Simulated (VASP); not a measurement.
# Ir (Im-3m) in VASP: further runs

The runs below take Ir through single point, with r2SCAN, PBE.

Everything below comes from runs of VASP 6.6.1. Logs are shortened: lines on timing, memory, paths and dates and some standing lists are left out, and cuts for length are marked.

## Step 1: The cell of the first run

Symmetry: Im-3m, No. 229, cubic system. The conventional cell has a = 3.061 Å, b = 3.061 Å, c = 3.061 Å, α = 90.00°, β = 90.00°, γ = 90.00°. Within 3.5 Å of Ir (site symmetry m-3m) lie 14 Ir at 2.65 to 3.06 Å.

This isn't the form of Ir at room conditions, which is fcc.

## Step 2: Single point, r2SCAN (14.34 Å³/atom)

Input file POSCAR:

```
Ir
1.0
   -1.5303689049      1.5303689049      1.5303689049
    1.5303689049     -1.5303689049      1.5303689049
    1.5303689049      1.5303689049     -1.5303689049
Ir
1
Direct
    0.0000000000      0.0000000000      0.0000000000
```

Input file INCAR.step1:

```
  PREC = Accurate
  ENCUT = 550
  ISMEAR = 0
  SIGMA = 0.05
  LREAL = False
  LASPH = True
  NELM = 120
  NBANDS = 10
  GGA = PE
  ALGO = Normal
  EDIFF = 1E-5
  LWAVE = True
  LCHARG = False
  GGA_COMPAT = False
```

Input file INCAR.step2:

```
  PREC = Accurate
  ENCUT = 550
  EDIFF = 1E-6
  ISMEAR = 0
  SIGMA = 0.05
  LREAL = False
  LASPH = True
  NELM = 120
  ALGO = Normal
  ISIF = 2
  LWAVE = False
  LCHARG = False
  METAGGA = R2SCAN
  LMIXTAU = True
  NBANDS = 10
  ISTART = 1
  GGA_COMPAT = False
```

Input file KPOINTS:

```
regular mesh
0
Gamma
  18 18 18
```

Potentials or basis: VASP PAW PBE potentials, release 64 (Ir).

Command:

```
cat potpaw_PBE.64/Ir/POTCAR > POTCAR
cp INCAR.step1 INCAR
mpirun -np 1 vasp_std > vasp.out
cp INCAR.step2 INCAR
mpirun -np 1 vasp_std > vasp.out
```

OUTCAR:

```text
PREC = Accurate
   ENCUT = 550
   EDIFF = 1E-6
   ISMEAR = 0
   LREAL = False
   LASPH = True
   NELM = 120
   ISIF = 2
   METAGGA = R2SCAN
   ISTART = 1

 ion  position               nearest neighbor table
   1  0.000  0.000  0.000-

  LATTYP: Found a body centered cubic cell.
 ALAT       =     3.0607378098

  Lattice vectors:

 A1 = (  -1.5303689049,   1.5303689049,   1.5303689049)
 A2 = (   1.5303689049,  -1.5303689049,   1.5303689049)
 A3 = (   1.5303689049,   1.5303689049,  -1.5303689049)

Analysis of symmetry for initial positions (statically):
=====================================================================
 Subroutine PRICEL returns:
 Original cell was already a primitive cell.

 Routine SETGRP: Setting up the symmetry group for a
 body centered cubic supercell.

 Subroutine GETGRP returns: Found 48 space group operations
 (whereof 48 operations were pure point group operations)
 out of a pool of 48 trial point group operations.

The static configuration has the point symmetry O_h .

Analysis of symmetry for dynamics (positions and initial velocities):
=====================================================================
 Subroutine PRICEL returns:
 Original cell was already a primitive cell.

 Routine SETGRP: Setting up the symmetry group for a
 body centered cubic supercell.

 Subroutine GETGRP returns: Found 48 space group operations
 (whereof 48 operations were pure point group operations)
 out of a pool of 48 trial point group operations.

The dynamic configuration has the point symmetry O_h .

 Subroutine INISYM returns: Found 48 space group operations
 (whereof 48 operations are pure point group operations),
 and found     1 'primitive' translations

----------------------------------------------------------------------------------------

                                     Primitive cell

  volume of cell :      14.3367

  direct lattice vectors                    reciprocal lattice vectors
    -1.530368905  1.530368905  1.530368905     0.000000000  0.326718609  0.326718609
     1.530368905 -1.530368905  1.530368905     0.326718609  0.000000000  0.326718609
     1.530368905  1.530368905 -1.530368905     0.326718609  0.326718609  0.000000000

  length of vectors
     2.650676698  2.650676698  2.650676698     0.462049888  0.462049888  0.462049888

  position of ions in fractional coordinates (direct lattice)
     0.000000000  0.000000000  0.000000000

  ion indices of the primitive-cell ions
   primitive index   ion index
                 1           1

----------------------------------------------------------------------------------------

 KPOINTS: regular mesh

Automatic generation of k-mesh.
 Grid dimensions read from file:
 generate k-points for:   18   18   18

 Generating k-lattice:

  Cartesian coordinates                     Fractional coordinates (reciprocal lattice)
     0.000000000  0.018151034  0.018151034     0.055555556  0.000000000  0.000000000
     0.018151034  0.000000000  0.018151034     0.000000000  0.055555556  0.000000000
     0.018151034  0.018151034  0.000000000     0.000000000  0.000000000  0.055555556

  Length of vectors
     0.025669438  0.025669438  0.025669438

  Shift w.r.t. Gamma in fractional coordinates (k-lattice)
     0.000000000  0.000000000  0.000000000

 Subroutine IBZKPT returns following result:
 ===========================================

 Found    195 irreducible k-points:

 Following reciprocal coordinates:
            Coordinates               Weight
  0.000000  0.000000  0.000000      1.000000
  0.055556  0.000000  0.000000     12.000000
  0.111111  0.000000  0.000000     12.000000
  0.166667  0.000000  0.000000     12.000000
  0.222222  0.000000  0.000000     12.000000
  0.277778  0.000000  0.000000     12.000000
[... 16 lines left out ...]
  0.333333  0.111111  0.000000     48.000000
  0.388889  0.111111  0.000000     48.000000
 [... further k-points ...]
   k-points           NKPTS =    195   k-points in BZ     NKDIM =    195   number of bands    NBANDS=     10
   number of dos      NEDOS =    301   number of ions     NIONS =      1
   total plane-waves  NPLWV =   8000
   dimension x,y,z NGX =    20 NGY =   20 NGZ =   20
   dimension x,y,z NGXF=    40 NGYF=   40 NGZF=   40
   ions per type =               1
   NGX,Y,Z   is equivalent  to a cutoff of  12.54, 12.54, 12.54 a.u.
   NGXF,Y,Z  is equivalent  to a cutoff of  25.09, 25.09, 25.09 a.u.
 SYSTEM =  unknown system
   PREC   = accura    normal or accurate (medium, high low for compatibility)
   ISTART =      1    job   : 0-new  1-cont  2-samecut
   ICHARG =      0    charge: 1-file 2-atom 10-const
   ISPIN  =      1    spin polarized calculation?
   LNONCOLLINEAR =      F non collinear calculations
   LSORBIT =      F    spin-orbit coupling
   LASPH  =      T    aspherical Exc in radial PAW
   ENCUT  =  550.0 eV  40.42 Ry    6.36 a.u.   5.07  5.07  5.07*2*pi/ulx,y,z
   NELM   =    120;   NELMIN=  2; NELMDL=  0     # of ELM steps
   EDIFF  = 0.1E-05   stopping-criterion for ELM
   LREAL  =      F    real-space projection
   EDIFFG = 0.1E-04   stopping-criterion for IOM
   NSW    =      0    number of steps for IOM
   IBRION =     -1    ionic relax: 0-MD 1-quasi-New 2-CG
   NFREE  =      0    steps in history (QN), initial steepest desc. (CG)
   ISIF   =      2    stress and relaxation
   ISYM   =      2    0-nonsym 1-usesym 2-fastsym
   POTIM  = 0.5000    time-step for ionic-motion
   TEBEG  =    0.0;   TEEND  =   0.0 temperature during run
   PSTRESS=    0.0 pullay stress
   NELECT =       9.0000    total number of electrons
   NUPDOWN=      -1.0000    fix difference up-down
   EMIN   =  10.00;   EMAX   =-10.00  energy-range for DOS
   EFERMI =   0.00;   METHOD = LEGACY
   ISMEAR =     0;   SIGMA  =   0.05  broadening in eV -4-tet -1-fermi 0-gaus
   EFERMI_NEDOS =   21; number of points for ismear=-14 and -15
   IALGO  =     38    algorithm
   IMIX   =      4    mixing-type and parameters
     AMIX     =   0.40;   BMIX     =  1.00
     AMIX_MAG =   1.60;   BMIX_MAG =  1.00
  volume/ion in A,a.u.               =      14.34        96.75
  Fermi-wavevector in a.u.,A,eV,Ry     =   1.401757  2.648937 26.734413  1.964924
  Thomas-Fermi vector in A             =   2.524587
   LORBIT       =      0    0 simple, 1 ext, 2 COOP (PROOUT), +10 PAW based schemes
   METAGGA = R2SCAN    functional components
   LHFCALC =     F    Hartree Fock is set to
   AEXX    =    0.0000 exact exchange contribution
   IVDW    =     0    specifies the selected vdW correction
   LEPSILON=     F    determine dielectric tensor
   LRPA    =     F    only Hartree local field effects (RPA)
 non-spin polarized calculation
 Gauss-broadening in eV      SIGMA  =   0.05
  energy-cutoff  :      550.00
  volume of cell :       14.34
 maximum number of plane-waves:       432
   NGX = 11   NGY = 11   NGZ = 11

 number of electron       8.9999999 magnetization

 Free energy of the ion-electron system (eV)
  ---------------------------------------------------
  ext. energy  EPLUGINS =         0.00000000
  ---------------------------------------------------
  free energy    TOTEN  =       -51.65944000 eV

  energy without entropy =      -51.65450376  energy(sigma->0) =      -51.65697188

 E-fermi :   9.6922     XC(G=0): -15.2153

 val. band max:        9.6921573400   @ k =   0.2778   0.2222   0.1111
 cond. band min:       9.6929002442   @ k =   0.2778   0.2778   0.0556
 fundamental gap:      0.0007429042
 Fermi energy:         9.6922418655

 k-point     1 :       0.0000    0.0000    0.0000
  band No.  band energies     occupation
      1      -1.4156      2.00000
      2       5.9236      2.00000
      3       5.9236      2.00000
      4       5.9236      2.00000
      5       9.0999      2.00000
      6       9.0999      2.00000
      7      27.6245      0.00000
      8      27.6245      0.00000
      9      27.6245      0.00000
     10      39.0475      0.00000

 k-point     2 :       0.0556    0.0000    0.0000
  band No.  band energies     occupation
      1      -1.2653      2.00000
      2       5.8536      2.00000
      3       5.9196      2.00000
      4       6.0565      2.00000
      5       9.0029      2.00000
      6       9.1046      2.00000
      7      27.7132      0.00000
      8      27.8238      0.00000
      9      27.8579      0.00000
     10      37.5616      0.00000

 k-point     3 :       0.1111    0.0000    0.0000
  band No.  band energies     occupation
      1      -0.8293      2.00000
      2       5.6571      2.00000
      3       5.8936      2.00000
      4       6.4498      2.00000
      5       8.7774      2.00000
      6       9.1217      2.00000
      7      27.8910      0.00000
      8      28.2499      0.00000
      9      28.5395      0.00000
     10      35.7352      0.00000

 k-point     4 :       0.1667    0.0000    0.0000
  band No.  band energies     occupation
      1      -0.1579      2.00000
      2       5.3694      2.00000
      3       5.8261      2.00000
      4       7.0863      2.00000
      5       8.5741      2.00000
      6       9.1583      2.00000
      7      27.8618      0.00000
      8      28.3215      0.00000
      9      29.6184      0.00000
     10      34.6037      0.00000

 k-point     5 :       0.2222    0.0000    0.0000
  band No.  band energies     occupation
      1       0.6382      2.00000
      2       5.0362      2.00000
      3       5.7748      2.00000
      4       7.9343      2.00000
      5       8.5170      2.00000
      6       9.2211      2.00000
      7      27.2787      0.00000
      8      27.2840      0.00000
      9      31.0176      0.00000
     10      34.6003      0.00000

 k-point     6 :       0.2778    0.0000    0.0000
  band No.  band energies     occupation
      1       1.3526      2.00000
      2       4.7022      2.00000
      3       5.9569      2.00000
      4       8.6190      2.00000
      5       8.9419      2.00000
      6       9.3109      2.00000
      7      25.2770      0.00000
      8      26.2706      0.00000
      9      32.6364      0.00000
     10      33.5526      0.00000
[... 183 lines left out ...]
 k-point    21 :       0.2222    0.1111    0.0000
  band No.  band energies     occupation
      1       1.7466      2.00000
      2       4.7686      2.00000
      3       5.4490      2.00000
      4       8.3764      2.00000
      5       9.4542      2.00000
      6       9.6795      1.28126
      7      25.0450      0.00000
      8      26.6109      0.00000
      9      30.5827      0.00000
     10      31.7463      0.00000

 k-point    22 :       0.2778    0.1111    0.0000
  band No.  band energies     occupation
      1       2.1681      2.00000
      2       4.4863      2.00000
      3       5.9490      2.00000
      4       8.5890      2.00000
      5       9.5977      1.99253
      6      10.8430      0.00000
      7      22.7838      0.00000
      8      25.5113      0.00000
      9      29.2665      0.00000
     10      33.1377      0.00000

 k-point    23 :       0.3333    0.1111    0.0000
  band No.  band energies     occupation
      1       2.2580      2.00000
      2       4.2746      2.00000
      3       6.7927      2.00000
      4       8.8239      2.00000
      5       9.7545      0.07838
      6      12.0354      0.00000
      7      20.5674      0.00000
      8      24.6073      0.00000
      9      28.0184      0.00000
     10      34.5336      0.00000

 k-point    24 :       0.3889    0.1111    0.0000
  band No.  band energies     occupation
      1       2.2178      2.00000
      2       4.1439      2.00000
      3       7.5765      2.00000
      4       8.9009      2.00000
      5      10.0614      0.00000
      6      13.0396      0.00000
      7      18.7601      0.00000
      8      24.0171      0.00000
      9      27.0945      0.00000
     10      35.4933      0.00000

 [... further k-points ...]
[... 5 lines left out ...]
  --------------------------------------------------------------------------------------
  -------------------------------------------------------------------------------------
  Total        1.0751792      1.0751792      1.0751792     -0.0000000     -0.0000000      0.0000000
  in kB      120.1553366    120.1553366    120.1553366     -0.0000000     -0.0000000      0.0000000
  external PRESSURE =     120.1553366 kB  Pullay stress =       0.0000000 kB

 VOLUME and BASIS-vectors are now :
 -----------------------------------------------------------------------------
  energy-cutoff  :      550.00
  volume of cell :       14.34
      direct lattice vectors                 reciprocal lattice vectors
    -1.530368905  1.530368905  1.530368905     0.000000000  0.326718609  0.326718609
     1.530368905 -1.530368905  1.530368905     0.326718609  0.000000000  0.326718609
     1.530368905  1.530368905 -1.530368905     0.326718609  0.326718609  0.000000000

 POSITION                                       TOTAL-FORCE (eV/Angst)
 -----------------------------------------------------------------------------------
      0.00000      0.00000      0.00000         0.000000      0.000000      0.000000
 -----------------------------------------------------------------------------------
    total drift:                                0.000000     -0.000000      0.000000

  FREE ENERGIE OF THE ION-ELECTRON SYSTEM (eV)
  ---------------------------------------------------
  free  energy   TOTEN  =       -51.6594399975 eV

  energy  without entropy=      -51.6545037567  energy(sigma->0) =      -51.65697188
```

Run time: 81 s. Hardware: 1 thread of Intel Xeon 8481C, shared host; peak memory 0.16 GiB.

Results:

```
Free energy            : -51.6594 eV
Pressure               : 12.0 GPa
Band gap on the k mesh : zero (an odd number of electrons rules out a gap without spin polarisation)
```

Levels at points of the mesh, in eV from the Fermi level:
| k point | band 1 | band 2 | band 3 | band 4 | band 5 | band 6 | band 7 | band 8 |
| --- | --- | --- | --- | --- | --- | --- | --- | --- |
| (0.00, 0.00, 0.00) | -11.11 | -3.77 | -3.77 | -3.77 | -0.59 | -0.59 | 17.93 | 17.93 |
| (0.50, 0.00, 0.00) | -7.89 | -5.71 | -0.75 | -0.06 | -0.03 | 2.42 | 8.58 | 13.83 |
| (0.50, 0.50, 0.50) | -7.47 | -7.47 | 1.68 | 1.68 | 1.68 | 8.47 | 8.47 | 8.47 |

Caveat: the cell stands under pressure; the PAW data sets were made with another functional, which shifts forces and pressure a little; spin-orbit coupling is left out, which moves the levels of the heavy elements.

## Step 3: Single point, PBE (15.06 Å³/atom)

This run uses another cell than the first one, of 15.06 Å³/atom.

Input file INCAR:

```
SYSTEM = Ir
ALGO = Normal
EDIFF = 1E-6
ENCUT = 500
GGA = PE
GGA_COMPAT = .False.
ISIF = 2
ISMEAR = 0
LASPH = .True.
LCHARG = .True.
LELF = .True.
LREAL = .False.
LVHAR = .True.
LWAVE = .False.
NBANDS = 10
NELM = 120
PREC = Accurate
SIGMA = 0.05
```

Input file KPOINTS:

```
k-points
0
Gamma
  10 10 10
  0 0 0
```

Input file POSCAR:

```
Ir
1.0
   -1.5555326949      1.5555326949      1.5555326949
    1.5555326949     -1.5555326949      1.5555326949
    1.5555326949      1.5555326949     -1.5555326949
Ir
1
Direct
    0.0000000000      0.0000000000      0.0000000000
```

Potentials or basis: VASP PAW PBE potentials, release 64 (Ir).

Command:

```
cat potpaw_PBE.64/Ir/POTCAR > POTCAR
mpirun -np 1 vasp_std > vasp.out
```

It took 3.7 s on 1 thread of Intel Xeon 8481C, shared host; peak memory 0.13 GiB.

It converged, with:

- Free energy: -8.2228 eV
- Pressure: 0.1 GPa
- Band gap on the k mesh: zero (an odd number of electrons rules out a gap without spin polarisation)

Levels at points of the mesh, in eV from the Fermi level:
```tsv
k point	band 3	band 4	band 5	band 6	band 7	band 8
(0.00, 0.00, 0.00)	-3.40	-3.40	-0.50	-0.50	16.93	16.93
(0.50, 0.00, 0.00)	-0.68	-0.04	0.00	2.12	7.60	13.04
(0.50, 0.50, 0.50)	1.46	1.46	1.46	7.80	7.80	7.80
```

Caveat: spin-orbit coupling is left out, which moves the levels of the heavy elements.

(Part 1 of 2 ends here.)
